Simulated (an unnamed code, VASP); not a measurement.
**One calculation of B2O, two programs**

```
B O
1.0
     2.57729    0.00000    0.00000
    -1.28865    2.23200    0.00000
     0.00000    0.00000    8.68522
B O
4 2
Direct
  0.00000 0.00000 0.40990
  0.00000 0.00000 0.59010
  0.66667 0.33333 0.02935
  0.33333 0.66667 0.97065
  0.66667 0.33333 0.35258
  0.33333 0.66667 0.64742
```

Alike in both runs: task single point; functional PBE; dispersion D3(BJ); k mesh 21 × 21 × 6; occupations gaussian, width 0.15 eV; no spin polarisation.

```csv
,VASP,unnamed code
version,VASP 6.6.1,unnamed code
potentials or method,"VASP PAW PBE potentials, release 64 (B, O)","scalar-relativistic, plane waves, PAW"
plane-wave cutoff (eV),520,520
valence electrons in the cell,24,24
```

|  | VASP | unnamed code | unnamed code less VASP |
| --- | --- | --- | --- |
| gap on the k mesh at the Fermi level (eV) | none | none | - |
| pressure (GPa) | 9.5 | 9.2 | -0.29 |
| traceless stress, the component that is largest in VASP (GPa) | 16.40 | 16.83 | +0.428 |
| rms of the force components (eV/Å) | 0.977 | 0.969 | -0.0073 |

Atom by atom the forces differ by 0.010 eV/Å (rms over components). A gap of «none» marks a metal or a gap that the smearing closes.

Time and hardware:

- unnamed code: 8.6 s of wall time on 2 threads of an Arm Neoverse V1, started by `dft run input.yaml --threads 2 --pin off --max-ram 4096MiB --backend cpu --events-out ev --progress --plain --runs-dir out`.

Each run was timed once on a shared host, so it is rough. A run may also have computed things that aren't shown. The unnamed code was a development build. These times show the scale of the cost.
